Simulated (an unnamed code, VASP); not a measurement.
# KF: VASP beside the unnamed code

```
K F
1.0
     3.17887    0.00000    0.00000
     0.00000    3.17887    0.00000
     0.00000    0.00000    3.17887
K F
1 1
Direct
  0.00000 0.00000 0.00000
  0.50000 0.50000 0.50000
```

Alike in both runs: task single point; functional PBE; k mesh 2 × 2 × 2; no spin polarisation.

|  | VASP | unnamed code |
| --- | --- | --- |
| version | VASP 6.6.1 | unnamed code |
| potentials or method | VASP PAW PBE potentials, release 64 (K_sv, F) | plane waves |
| plane-wave cutoff (eV) | 600 | 420 |
| occupations | gaussian, width 0.01 eV | fixed |
| valence electrons in the cell | 16 | 16 |

```csv
,VASP,unnamed code,unnamed code less VASP
gap on the k mesh at the Fermi level (eV),6.74,6.76,+0.017
pressure (GPa),4.3,4.3,-0.02
```

The k mesh is coarse, so the values compare programs but aren't converged.

Cost of the runs:

|  | VASP | unnamed code |
| --- | --- | --- |
| wall time | not given | 0.57 s |
| run on | 1 core | 4 threads |
| processor | Intel Xeon Platinum 8559C (Emerald Rapids) | not recorded |
| launch command | `mpirun -np 1 vasp_std > vasp.out` | `dft run input.yaml --threads 4 --pin off --max-ram 3686MiB --backend cpu --events-out ev --progress --plain --runs-dir out` |

Each time is that of a single run on a shared host, so it is rough. A time includes anything else that the run computed. The unnamed code was a development build.
